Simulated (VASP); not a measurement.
# GaN (Cm) in VASP: further runs

The runs below take GaN through single point, with r2SCAN.

Everything below comes from runs of VASP 6.6.1. Logs are shortened: lines on timing, memory, paths and dates and some standing lists are left out, and cuts for length are marked.

## (1) The cell of the first run

Symmetry: Cm, No. 8, monoclinic system. Conventional cell: a = 5.508 Å, b = 3.180 Å, c = 10.373 Å, α = 90.00°, β = 95.08°, γ = 90.00°. Within 2.6 Å of Ga (site symmetry m) lie 4 N at 1.95 to 2.14 Å. Within 2.6 Å of Ga (site symmetry m) lie 4 N at 1.94 to 1.95 Å. Ga (site symmetry m) has 4 N at 1.94 to 1.95 Å within 2.6 Å. Ga (site symmetry m) has 4 N at 1.94 to 1.95 Å within 2.6 Å. Within 2.6 Å of N (site symmetry m) lie 4 Ga at 1.95 to 2.14 Å. N (site symmetry m) has 4 Ga at 1.94 to 1.95 Å within 2.6 Å. N (site symmetry m) has 4 Ga at 1.94 to 1.95 Å within 2.6 Å. Within 2.6 Å of N (site symmetry m) lie 4 Ga at 1.94 to 1.95 Å.

## (2) Single point, r2SCAN

The input, POSCAR:

```
GaN
1.0
   -3.1799996605      0.0000000000      0.0000000000
   -1.5899998302     -2.7539604900      0.0000000000
   -0.7951589151     -0.4590852137     10.3320000000
Ga N
4 4
Direct
    0.1822614583      0.1822614583      0.9062500000
    0.2656114583      0.2656114583      0.4062500000
    0.6406197917      0.6406197917      0.1562500000
    0.5572697917      0.5572697917      0.6562500000
    0.3177052083      0.3177052083      0.0937500000
    0.2343552083      0.2343552083      0.5937500000
    0.6093635417      0.6093635417      0.3437500000
    0.5260135417      0.5260135417      0.8437500000
```

The input, INCAR.step1:

```
SYSTEM = GaN
PREC     = Accurate       ! precision mode
ENCUT    = 520            ! plane-wave cutoff, eV
ISMEAR   = 0              ! smearing method
SIGMA    = 0.05           ! smearing width, eV
LREAL    = .FALSE.        ! projectors in reciprocal space
LASPH    = .TRUE.         ! aspherical terms in the spheres
NELM     = 60             ! most SCF steps
NBANDS   = 46             ! bands
GGA      = PE             ! functional
ALGO     = Normal         ! electronic algorithm
EDIFF    = 1E-4           ! SCF threshold, eV
LWAVE    = .TRUE.         ! write WAVECAR
LCHARG   = .FALSE.        ! write CHGCAR
```

The input, INCAR.step2:

```
SYSTEM = GaN
PREC     = Accurate       ! precision mode
ENCUT    = 520            ! plane-wave cutoff, eV
EDIFF    = 1E-6           ! SCF threshold, eV
ISMEAR   = 0              ! smearing method
SIGMA    = 0.05           ! smearing width, eV
LREAL    = .FALSE.        ! projectors in reciprocal space
LASPH    = .TRUE.         ! aspherical terms in the spheres
NELM     = 60             ! most SCF steps
ALGO     = Normal         ! electronic algorithm
ISIF     = 2              ! what is computed and relaxed
LWAVE    = .FALSE.        ! write WAVECAR
LCHARG   = .TRUE.         ! write CHGCAR
METAGGA  = R2SCAN         ! meta-GGA
LMIXTAU  = .TRUE.       
LELF     = .TRUE.         ! ELF
LVHAR    = .TRUE.       
NBANDS   = 46             ! bands
ISTART   = 1
```

The input, KPOINTS:

```
regular mesh
0
G
  10 10 3
  0 0 0
```

Potentials or basis: VASP PAW PBE potentials, release 64 (Ga_d, N).

Command:

```console
$ cat potpaw_PBE.64/Ga_d/POTCAR potpaw_PBE.64/N/POTCAR > POTCAR
$ cp INCAR.step1 INCAR
$ mpirun -np 1 vasp_std > vasp.out
$ cp INCAR.step2 INCAR
$ mpirun -np 1 vasp_std > vasp.out
```

OUTCAR:

```text
SYSTEM = GaN
   PREC = Accurate
   ENCUT = 520
   EDIFF = 1E-6
   ISMEAR = 0
   LREAL = .FALSE.
   LASPH = .TRUE.
   NELM = 60
   ISIF = 2
   METAGGA = R2SCAN
   ISTART = 1

 ion  position               nearest neighbor table
   1  0.182  0.182  0.906-   8 1.95   8 1.95   8 1.95   5 2.14
   2  0.266  0.266  0.406-   6 1.94   7 1.95   7 1.95   7 1.95
   3  0.641  0.641  0.156-   7 1.94   5 1.95   5 1.95   5 1.95
   4  0.557  0.557  0.656-   8 1.94   6 1.95   6 1.95   6 1.95
   5  0.318  0.318  0.094-   3 1.95   3 1.95   3 1.95   1 2.14
   6  0.234  0.234  0.594-   2 1.94   4 1.95   4 1.95   4 1.95
   7  0.609  0.609  0.344-   3 1.94   2 1.95   2 1.95   2 1.95
   8  0.526  0.526  0.844-   4 1.94   1 1.95   1 1.95   1 1.95

  LATTYP: Found a base centered monoclinic cell.
 ALAT       =     5.5079209800
 B/A-ratio  =     0.5773502692
 C/A-ratio  =     1.8832363756
 COS(beta)  =    -0.0885178314

  Lattice vectors:

 A1 = (   3.1799996605,   0.0000000000,   0.0000000000)
 A2 = (   1.5899998302,   2.7539604900,   0.0000000000)
 A3 = (  -0.7951589151,  -0.4590852137,  10.3320000000)

Analysis of symmetry for initial positions (statically):
=====================================================================
 Subroutine PRICEL returns:
 Original cell was already a primitive cell.

 Routine SETGRP: Setting up the symmetry group for a
 base centered monoclinic supercell.

 Subroutine GETGRP returns: Found  2 space group operations
 (whereof  2 operations were pure point group operations)
 out of a pool of  4 trial point group operations.

The static configuration has the point symmetry C_1h.

Analysis of symmetry for dynamics (positions and initial velocities):
=====================================================================
 Subroutine PRICEL returns:
 Original cell was already a primitive cell.

 Routine SETGRP: Setting up the symmetry group for a
 base centered monoclinic supercell.

 Subroutine GETGRP returns: Found  2 space group operations
 (whereof  2 operations were pure point group operations)
 out of a pool of  4 trial point group operations.

The dynamic configuration has the point symmetry C_1h.

 Subroutine INISYM returns: Found  2 space group operations
 (whereof  2 operations are pure point group operations),
 and found     1 'primitive' translations

----------------------------------------------------------------------------------------

                                     Primitive cell
[... 103 lines left out ...]
   EDIFF  = 0.1E-05   stopping-criterion for ELM
   LREAL  =      F    real-space projection
   EDIFFG = 0.1E-04   stopping-criterion for IOM
   NSW    =      0    number of steps for IOM
   IBRION =     -1    ionic relax: 0-MD 1-quasi-New 2-CG
   NFREE  =      0    steps in history (QN), initial steepest desc. (CG)
   ISIF   =      2    stress and relaxation
   ISYM   =      2    0-nonsym 1-usesym 2-fastsym
   POTIM  = 0.5000    time-step for ionic-motion
   TEBEG  =    0.0;   TEEND  =   0.0 temperature during run
   PSTRESS=    0.0 pullay stress
   NELECT =      72.0000    total number of electrons
   NUPDOWN=      -1.0000    fix difference up-down
   EMIN   =  10.00;   EMAX   =-10.00  energy-range for DOS
   EFERMI =   0.00;   METHOD = LEGACY
   ISMEAR =     0;   SIGMA  =   0.05  broadening in eV -4-tet -1-fermi 0-gaus
   EFERMI_NEDOS =   21; number of points for ismear=-14 and -15
   IALGO  =     38    algorithm
   IMIX   =      4    mixing-type and parameters
     AMIX     =   0.40;   BMIX     =  1.00
     AMIX_MAG =   1.60;   BMIX_MAG =  1.00
  volume/ion in A,a.u.               =      11.31        76.33
  Fermi-wavevector in a.u.,A,eV,Ry     =   1.517036  2.866783 31.312431  2.301399
  Thomas-Fermi vector in A             =   2.626346
   LORBIT       =      0    0 simple, 1 ext, 2 COOP (PROOUT), +10 PAW based schemes
   METAGGA = R2SCAN    functional components
   LHFCALC =     F    Hartree Fock is set to
   AEXX    =    0.0000 exact exchange contribution
   IVDW    =     0    specifies the selected vdW correction
   LEPSILON=     F    determine dielectric tensor
   LRPA    =     F    only Hartree local field effects (RPA)
 non-spin polarized calculation
 Gauss-broadening in eV      SIGMA  =   0.05
  energy-cutoff  :      520.00
  volume of cell :       90.48
 maximum number of plane-waves:      2454
   NGX = 11   NGY = 11   NGZ = 39

 number of electron      71.9999990 magnetization

 Free energy of the ion-electron system (eV)
  ---------------------------------------------------
  ext. energy  EPLUGINS =         0.00000000
  ---------------------------------------------------
  free energy    TOTEN  =       -86.81100416 eV

  energy without entropy =      -86.81100416  energy(sigma->0) =      -86.81100416

 E-fermi :   5.7738     XC(G=0): -12.7183

 val. band max:        5.5062935405   @ k =   0.0000   0.0000   0.0000
 cond. band min:       7.2646825687   @ k =   0.0000   0.0000   0.0000
 fundamental gap:      1.7583890282
 Fermi energy:         5.7738243327

 k-point     1 :       0.0000    0.0000    0.0000
  band No.  band energies     occupation
      1     -11.6996      2.00000
      2     -11.1402      2.00000
      3     -10.9462      2.00000
      4     -10.4955      2.00000
      5      -9.0353      2.00000
      6      -8.9841      2.00000
[... 1165 lines left out ...]
     45      15.0579      0.00000
     46      15.7089      0.00000

 [... further k-points ...]
[... 5 lines left out ...]
  --------------------------------------------------------------------------------------
  -------------------------------------------------------------------------------------
  Total       -0.5424614     -0.0703771      2.5918387     -0.4088370      2.0984188      3.6345797
  in kB       -9.6052848     -1.2461575     45.8933101     -7.2392165     37.1563946     64.3569715
  external PRESSURE =      11.6806226 kB  Pullay stress =       0.0000000 kB

 VOLUME and BASIS-vectors are now :
 -----------------------------------------------------------------------------
  energy-cutoff  :      520.00
  volume of cell :       90.48
      direct lattice vectors                 reciprocal lattice vectors
    -3.179999661  0.000000000  0.000000000    -0.314465442  0.181556708 -0.016134340
    -1.589999830 -2.753960490  0.000000000     0.000000000 -0.363113416 -0.016134340
    -0.795158915 -0.459085214 10.332000000     0.000000000  0.000000000  0.096786682

 POSITION                                       TOTAL-FORCE (eV/Angst)
 -----------------------------------------------------------------------------------
     -1.59000     -0.91799      9.36338        -0.860874     -0.497026      0.512193
     -1.59000     -0.91799      4.19738         0.016705      0.009645     -0.302615
     -3.18000     -1.83597      1.61438        -0.100771     -0.058180      0.117116
     -3.18000     -1.83597      6.78038        -0.094814     -0.054741     -0.353329
     -1.59000     -0.91799      0.96863         1.451821      0.838209     -0.420163
     -1.59000     -0.91799      6.13463        -0.014821     -0.008557      0.265291
     -3.18000     -1.83597      3.55163         0.081671      0.047152      0.323777
     -3.18000     -1.83597      8.71762        -0.478918     -0.276503     -0.142270
 -----------------------------------------------------------------------------------
    total drift:                               -0.010689     -0.006172      0.093868

  FREE ENERGIE OF THE ION-ELECTRON SYSTEM (eV)
  ---------------------------------------------------
  free  energy   TOTEN  =       -86.8110041557 eV

  energy  without entropy=      -86.8110041557  energy(sigma->0) =      -86.81100416
```

OUTCAR.step1:

```text
SYSTEM = GaN
   PREC = Accurate
   ENCUT = 520
   ISMEAR = 0
   LREAL = .FALSE.
   LASPH = .TRUE.
   NELM = 60
[... 1422 lines left out ...]
     -1.59000     -0.91799      6.13463        -0.015859     -0.009156      0.254623
     -3.18000     -1.83597      3.55163         0.077951      0.045005      0.321393
     -3.18000     -1.83597      8.71762        -0.440800     -0.254496     -0.115899
 -----------------------------------------------------------------------------------
    total drift:                                0.004697      0.002712     -0.001933

  FREE ENERGIE OF THE ION-ELECTRON SYSTEM (eV)
  ---------------------------------------------------
  free  energy   TOTEN  =       -47.8185060133 eV

  energy  without entropy=      -47.8185060133  energy(sigma->0) =      -47.81850601
```

OSZICAR.step1:

```text
N       E                     dE             d eps       ncg     rms          rms(c)
DAV:   1     0.802792110349E+03    0.80279E+03   -0.32787E+04  8868   0.295E+03
DAV:   2     0.106801073021E+03   -0.69599E+03   -0.65997E+03  8064   0.717E+02
DAV:   3    -0.435189395151E+02   -0.15032E+03   -0.14555E+03  9196   0.220E+02
DAV:   4    -0.555205169409E+02   -0.12002E+02   -0.11870E+02  9868   0.648E+01
DAV:   5    -0.559499102629E+02   -0.42939E+00   -0.42852E+00 10002   0.126E+01    0.155E+01
DAV:   6    -0.475465854591E+02    0.84033E+01   -0.25236E+01 14952   0.584E+01    0.416E+00
DAV:   7    -0.478689869570E+02   -0.32240E+00   -0.42808E+00  8842   0.115E+01    0.388E+00
DAV:   8    -0.478279337083E+02    0.41053E-01   -0.26815E-01 12022   0.750E+00    0.130E+00
DAV:   9    -0.478174437621E+02    0.10490E-01   -0.81426E-02 12334   0.402E+00    0.452E-01
DAV:  10    -0.478184620879E+02   -0.10183E-02   -0.12051E-02  9062   0.119E+00    0.285E-01
DAV:  11    -0.478184498649E+02    0.12223E-04   -0.31625E-03 11634   0.135E+00    0.435E-02
DAV:  12    -0.478185060133E+02   -0.56148E-04   -0.91924E-04  9420   0.432E-01
   1 F= -.47818506E+02 E0= -.47818506E+02  d E =-.573537E-14
```

It took 12 min on 1 thread of Intel Xeon Platinum 8488C (Sapphire Rapids), shared host; peak memory 0.39 GiB.

Results:

```
Free energy            : -86.8110 eV
Pressure               : 1.2 GPa
Largest force          : 1.728 eV/Å
Band gap on the k mesh : 1.76 eV, direct
```

Forces on the atoms (eV/Å):
```
Ga  -0.861 -0.497  0.512
Ga   0.017  0.010 -0.303
Ga  -0.101 -0.058  0.117
Ga  -0.095 -0.055 -0.353
N    1.452  0.838 -0.420
N   -0.015 -0.009  0.265
N    0.082  0.047  0.324
N   -0.479 -0.277 -0.142
```

Stress tensor (GPa, compression positive):
```
-0.96 -0.72  6.44
-0.72 -0.12  3.72
 6.44  3.72  4.59
```

Levels at points of the mesh, in eV from the valence-band top:
| k point | band 32 | band 33 | band 34 | band 35 | band 36 | band 37 | band 38 | band 39 | band 40 | band 41 |
| --- | --- | --- | --- | --- | --- | --- | --- | --- | --- | --- |
| (0.00, 0.00, 0.00) | -0.74 | -0.70 | -0.44 | -0.32 | 0.00 | 1.76 | 4.12 | 4.45 | 4.64 | 8.33 |
| (0.50, 0.00, 0.00) | -2.53 | -2.47 | -2.09 | -1.75 | -1.23 | 4.01 | 4.54 | 5.34 | 5.56 | 5.59 |
| (0.50, 0.50, 0.00) | -2.39 | -2.29 | -2.25 | -1.32 | -1.19 | 3.50 | 4.31 | 5.17 | 5.91 | 6.79 |

Caveat: the PAW data sets were made with another functional, which shifts forces and pressure a little. r2SCAN opens gaps a little over a GGA but as a rule still falls short of measured ones.

## (3) Single point, r2SCAN

The input, POSCAR:

```
GaN
1.0
   -3.1799996605      0.0000000000      0.0000000000
   -1.5899998302     -2.7539604900      0.0000000000
   -1.9876587878     -1.1475753362     10.3320000000
Ga N
4 4
Direct
   -0.0443010417     -0.0443010417      0.9062500000
    0.1640489583      0.1640489583      0.4062500000
    0.6015572917      0.6015572917      0.1562500000
    0.3932072917      0.3932072917      0.6562500000
    0.2942677083      0.2942677083      0.0937500000
    0.0859177083      0.0859177083      0.5937500000
    0.5234260417      0.5234260417      0.3437500000
    0.3150760417      0.3150760417      0.8437500000
```

The input, INCAR.step1:

```
PREC = Accurate
ENCUT = 520
ISMEAR = 0
SIGMA = 0.05
LREAL = False
LASPH = True
NELM = 100
NBANDS = 46
GGA = PE
ALGO = Normal
EDIFF = 1E-4
LWAVE = True
LCHARG = False
```

The input, INCAR.step2:

```
PREC = Accurate
ENCUT = 520
EDIFF = 1E-6
ISMEAR = 0
SIGMA = 0.05
LREAL = False
LASPH = True
NELM = 100
ALGO = Normal
ISIF = 2
LWAVE = False
LCHARG = True
METAGGA = R2SCAN
LMIXTAU = True
LELF = True
LVHAR = True
NBANDS = 46
ISTART = 1
```

The input, KPOINTS:

```
Automatic mesh
0
Gamma
  10 10 3
```

Potentials or basis: VASP PAW PBE potentials, release 64 (Ga_d, N).

Command:

```console
$ cat potpaw_PBE.64/Ga_d/POTCAR potpaw_PBE.64/N/POTCAR > POTCAR
$ cp INCAR.step1 INCAR
$ mpirun -np 1 vasp_std > vasp.out
$ cp INCAR.step2 INCAR
$ mpirun -np 1 vasp_std > vasp.out
```

It took 8.5 min on 1 thread of Intel Xeon 6975P-C (Granite Rapids), shared host; peak memory 0.39 GiB.

Results (log left out):

```
Free energy            : -85.9322 eV
Pressure               : 1.2 GPa
Largest force          : 1.022 eV/Å
Band gap on the k mesh : 1.28 eV, direct
```

Forces in eV/Å, atoms in the order of the input:
```
Ga   0.095  0.055  0.263
Ga   0.007  0.004 -0.443
Ga   0.299  0.173  0.291
Ga   0.075  0.043 -0.568
N   -0.881 -0.509  0.095
N    0.019  0.011  0.377
N   -0.066 -0.038  0.497
N    0.452  0.261 -0.512
```

Stress tensor (GPa, compression positive):
```
-1.27  2.34 -3.28
 2.34 -3.97 -1.89
-3.28 -1.89  8.89
```

Levels at points of the mesh, in eV from the valence-band top:
```csv
k point,band 32,band 33,band 34,band 35,band 36,band 37,band 38,band 39,band 40,band 41
"(0.00, 0.00, 0.00)",-0.70,-0.65,-0.36,-0.32,0.00,1.28,3.77,4.33,4.66,7.93
"(0.50, 0.00, 0.00)",-2.84,-2.61,-1.96,-1.56,-0.88,2.94,4.35,5.02,5.20,5.75
"(0.50, 0.50, 0.00)",-2.53,-2.33,-2.20,-1.39,-1.00,2.68,3.94,5.09,5.45,6.69
```

Caveat: the PAW data sets were made with another functional, which shifts forces and pressure a little.
